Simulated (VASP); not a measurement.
# Ta2N (P-1) in VASP: a series of runs

Runs on Ta2N. Level: PBEsol. Tasks: single point.

Program: VASP 6.6.1. These are calculated values, not measurements. Logs are shortened: lines on timing, memory, paths and dates and some standing lists are left out, and cuts for length are marked.

## (1) The cell of the first run

The typed cell holds 3 atoms: a = 3.086 Å, b = 3.267 Å, c = 4.824 Å, α = 90.00°, β = 90.00°, γ = 125.89°.

## (2) Single point, PBEsol (engineering shear strain xy -0.1400, normal strain along z +0.0000)

The input, INCAR:

```
PREC = Accurate
ENCUT = 520
EDIFF = 1E-7
ISMEAR = 0
SIGMA = 0.15
LREAL = False
LASPH = True
NELM = 100
ALGO = Normal
ISIF = 2
LWAVE = False
LCHARG = True
GGA = PS
LELF = True
LVHAR = True
NBANDS = 20
```

The input, KPOINTS:

```
regular mesh
0
Gamma
  15 15 8
```

The input, POSCAR:

```
Ta2N
1.0
    3.0782595490     -0.2154781684      0.0000000000
   -1.7257393423      2.7735900531      0.0000000000
    0.0000000000      0.0000000000      4.8239329370
Ta N
2 1
Direct
    0.6666666667      0.3333333333      0.7463700642
    0.3333333333      0.6666666667      0.2536299358
    0.0000000000      0.0000000000      0.0000000000
```

Potentials or basis: VASP PAW PBE potentials, release 64 (Ta_pv, N).

Started as:

```bash
cat potpaw_PBE.64/Ta_pv/POTCAR potpaw_PBE.64/N/POTCAR > POTCAR
mpirun -np 1 vasp_std > vasp.out
```

OUTCAR:

```text
PREC = Accurate
   ENCUT = 520
   EDIFF = 1E-7
   ISMEAR = 0
   LREAL = False
   LASPH = True
   NELM = 100
   ISIF = 2
   GGA = PS

 ion  position               nearest neighbor table
   1  0.667  0.333  0.746-   3 2.07   3 2.16   3 2.25   2 2.91   2 2.96   2 2.97   2 3.03   2 3.03
                             2 3.09
   2  0.333  0.667  0.254-   3 2.07   3 2.16   3 2.25   1 2.91   1 2.96   1 2.97   1 3.03   1 3.03
                             1 3.09
   3  0.000  0.000  0.000-   1 2.07   2 2.07   1 2.16   2 2.16   1 2.25   2 2.25

  LATTYP: Found a simple monoclinic cell.
 ALAT       =     2.8936563936
 B/A-ratio  =     1.6670717877
 C/A-ratio  =     1.0663989255
 COS(beta)  =    -0.4045359157

  Lattice vectors:

 A1 = (   1.3525202067,   2.5581118847,   0.0000000000)
 A2 = (   0.0000000000,   0.0000000000,  -4.8239329370)
 A3 = (  -3.0782595490,   0.2154781684,   0.0000000000)

Analysis of symmetry for initial positions (statically):
=====================================================================
 Subroutine PRICEL returns:
 Original cell was already a primitive cell.

 Routine SETGRP: Setting up the symmetry group for a
 simple monoclinic supercell.

 Subroutine GETGRP returns: Found  2 space group operations
 (whereof  2 operations were pure point group operations)
 out of a pool of  4 trial point group operations.

The static configuration has the point symmetry S_2 .

Analysis of symmetry for dynamics (positions and initial velocities):
=====================================================================
 Subroutine PRICEL returns:
 Original cell was already a primitive cell.

 Routine SETGRP: Setting up the symmetry group for a
 simple monoclinic supercell.

 Subroutine GETGRP returns: Found  2 space group operations
 (whereof  2 operations were pure point group operations)
 out of a pool of  4 trial point group operations.

The dynamic configuration has the point symmetry S_2 .

 Subroutine INISYM returns: Found  2 space group operations
 (whereof  2 operations are pure point group operations),
 and found     1 'primitive' translations

----------------------------------------------------------------------------------------

                                     Primitive cell

  volume of cell :      39.3921

[... 84 lines left out ...]
   ISPIN  =      1    spin polarized calculation?
   LNONCOLLINEAR =      F non collinear calculations
   LSORBIT =      F    spin-orbit coupling
   LASPH  =      T    aspherical Exc in radial PAW
   ENCUT  =  520.0 eV  38.22 Ry    6.18 a.u.   5.74  6.07  8.97*2*pi/ulx,y,z
   NELM   =    100;   NELMIN=  2; NELMDL= -5     # of ELM steps
   EDIFF  = 0.1E-06   stopping-criterion for ELM
   LREAL  =      F    real-space projection
   EDIFFG = 0.1E-05   stopping-criterion for IOM
   NSW    =      0    number of steps for IOM
   IBRION =     -1    ionic relax: 0-MD 1-quasi-New 2-CG
   NFREE  =      0    steps in history (QN), initial steepest desc. (CG)
   ISIF   =      2    stress and relaxation
   ISYM   =      2    0-nonsym 1-usesym 2-fastsym
   POTIM  = 0.5000    time-step for ionic-motion
   TEBEG  =    0.0;   TEEND  =   0.0 temperature during run
   PSTRESS=    0.0 pullay stress
   NELECT =      27.0000    total number of electrons
   NUPDOWN=      -1.0000    fix difference up-down
   EMIN   =  10.00;   EMAX   =-10.00  energy-range for DOS
   EFERMI =   0.00;   METHOD = LEGACY
   ISMEAR =     0;   SIGMA  =   0.15  broadening in eV -4-tet -1-fermi 0-gaus
   EFERMI_NEDOS =   21; number of points for ismear=-14 and -15
   IALGO  =     38    algorithm
   IMIX   =      4    mixing-type and parameters
     AMIX     =   0.40;   BMIX     =  1.00
     AMIX_MAG =   1.60;   BMIX_MAG =  1.00
  volume/ion in A,a.u.               =      13.13        88.61
  Fermi-wavevector in a.u.,A,eV,Ry     =   1.443421  2.727670 28.347256  2.083465
  Thomas-Fermi vector in A             =   2.561831
   LORBIT       =      0    0 simple, 1 ext, 2 COOP (PROOUT), +10 PAW based schemes
   GGA     = PS    functional components
   LHFCALC =     F    Hartree Fock is set to
   AEXX    =    0.0000 exact exchange contribution
   IVDW    =     0    specifies the selected vdW correction
   LEPSILON=     F    determine dielectric tensor
   LRPA    =     F    only Hartree local field effects (RPA)
 non-spin polarized calculation
 Gauss-broadening in eV      SIGMA  =   0.15
  energy-cutoff  :      520.00
  volume of cell :       39.39
 maximum number of plane-waves:      1080
   NGX = 11   NGY = 13   NGZ = 17

 number of electron      27.0000000 magnetization

 Free energy of the ion-electron system (eV)
  ---------------------------------------------------
  ext. energy  EPLUGINS =         0.00000000
  ---------------------------------------------------
  free energy    TOTEN  =       -36.11363657 eV

  energy without entropy =      -36.09925786  energy(sigma->0) =      -36.10644721

 E-fermi :   7.5783     XC(G=0): -13.1603

 val. band max:        7.5756833122   @ k =   0.2667  -0.0667   0.1250
 cond. band min:       7.5789656894   @ k =   0.2667  -0.0667   0.2500
 fundamental gap:      0.0032823772
 Fermi energy:         7.5783380776

 k-point     1 :       0.0000    0.0000    0.0000
  band No.  band energies     occupation
      1     -28.0042      2.00000
      2     -27.2711      2.00000
      3     -27.1330      2.00000
      4     -27.0442      2.00000
      5     -26.9158      2.00000
      6     -26.9031      2.00000
[... 541 lines left out ...]
     19      10.6162      0.00000
     20      12.8393      0.00000

 [... further k-points ...]

------------------------ aborting loop because EDIFF is reached ----------------------------------------

  FORCE on cell =-STRESS in cart. coord.  units (eV):
  Direction    XX          YY          ZZ          XY          YZ          ZX
  --------------------------------------------------------------------------------------
  -------------------------------------------------------------------------------------
  Total        1.5249762      1.4197831      1.2837392      5.3279499     -0.2843493     -2.1050475
  in kB       62.0246847     57.7462102     52.2129575    216.7013540    -11.5652154    -85.6176659
  external PRESSURE =      57.3279508 kB  Pullay stress =       0.0000000 kB

 VOLUME and BASIS-vectors are now :
 -----------------------------------------------------------------------------
  energy-cutoff  :      520.00
  volume of cell :       39.39
      direct lattice vectors                 reciprocal lattice vectors
     3.078259549 -0.215478168  0.000000000     0.339652208  0.211333026  0.000000000
    -1.725739342  2.773590053  0.000000000     0.026387330  0.376961856  0.000000000
     0.000000000  0.000000000  4.823932937     0.000000000  0.000000000  0.207299731

 POSITION                                       TOTAL-FORCE (eV/Angst)
 -----------------------------------------------------------------------------------
      1.47693      0.78088      3.60044         0.239950     -0.005461     -0.502370
     -0.12441      1.77723      1.22349        -0.239950      0.005461      0.502370
      0.00000      0.00000      0.00000        -0.000000      0.000000      0.000000
 -----------------------------------------------------------------------------------
    total drift:                                0.000000     -0.000000      0.000000

  FREE ENERGIE OF THE ION-ELECTRON SYSTEM (eV)
  ---------------------------------------------------
  free  energy   TOTEN  =       -36.1136365712 eV

  energy  without entropy=      -36.0992578557  energy(sigma->0) =      -36.10644721
```

Run time: 4.1 min. Hardware: 1 thread of Intel Xeon 6975P-C (Granite Rapids), shared host; peak memory 0.68 GiB.

What came out:

| Property | Result |
| --- | --- |
| Free energy | -36.1136 eV |
| Pressure | 5.7 GPa |
| Largest force | 0.557 eV/Å |
| Band gap on the k mesh | zero (an odd number of electrons rules out a gap without spin polarisation) |

Forces on the atoms (eV/Å):
```
Ta   0.240 -0.005 -0.502
Ta  -0.240  0.005  0.502
N    0.000  0.000  0.000
```

Caveat: the cell differs from its parent crystal (engineering shear strain xy -0.1400, normal strain along z +0.0000); the cell stands under pressure; the PAW data sets were made with another functional, which shifts forces and pressure a little; spin-orbit coupling is left out, which moves the levels of the heavy elements.

## (3) Single point, PBEsol (engineering shear strain xy -0.1050, normal strain along z +0.0000)

The input, INCAR:

```
SYSTEM = Ta2N
ALGO = Normal
EDIFF = 1E-7
ENCUT = 520
GGA = PS
ISIF = 2
ISMEAR = 0
LASPH = .True.
LCHARG = .False.
LREAL = .False.
LWAVE = .False.
NBANDS = 20
NELM = 100
PREC = Accurate
SIGMA = 0.15
```

The input, KPOINTS:

```
k-points
0
Gamma
  15 15 8
  0 0 0
```

The input, POSCAR:

```
Ta2N
1.0
    3.0782595490     -0.1616086263      0.0000000000
   -1.6790869503      2.7466552820      0.0000000000
    0.0000000000      0.0000000000      4.8239329370
Ta N
2 1
Direct
    0.6666666667      0.3333333333      0.7463700642
    0.3333333333      0.6666666667      0.2536299358
    0.0000000000      0.0000000000      0.0000000000
```

Potentials or basis: VASP PAW PBE potentials, release 64 (Ta_pv, N).

Started as:

```bash
cat potpaw_PBE.64/Ta_pv/POTCAR potpaw_PBE.64/N/POTCAR > POTCAR
mpirun -np 1 vasp_std > vasp.out
```

Run time: 3.5 min. Hardware: 1 thread of Intel Xeon 6975P-C (Granite Rapids), shared host; peak memory 0.68 GiB.

The run converged. Its results:

```yaml
Free_energy: -36.2809 eV
Pressure: 3.5 GPa
Largest_force: 0.373 eV/Å
Band_gap_on_the_k_mesh: zero (an odd number of electrons rules out a gap without spin polarisation)
```

Forces on the atoms (eV/Å):
```
Ta   0.169  0.002 -0.332
Ta  -0.169 -0.002  0.332
N    0.000  0.000  0.000
```

Stress tensor (GPa, compression positive):
```
 3.77 16.46 -6.30
16.46  3.58 -0.76
-6.30 -0.76  3.21
```

Levels at points of the mesh, in eV from the Fermi level:
```tsv
k point	band 10	band 11	band 12	band 13	band 14	band 15	band 16	band 17
(0.00, 0.00, 0.00)	-5.77	-4.89	-1.11	-0.71	0.03	0.24	0.64	0.74
(0.00, 0.00, 0.50)	-5.97	-2.90	-2.62	-1.99	-0.24	1.35	1.54	2.44
```

Caveat: the cell differs from its parent crystal (engineering shear strain xy -0.1050, normal strain along z +0.0000); the cell stands under pressure; the PAW data sets were made with another functional, which shifts forces and pressure a little; spin-orbit coupling is left out, which moves the levels of the heavy elements.
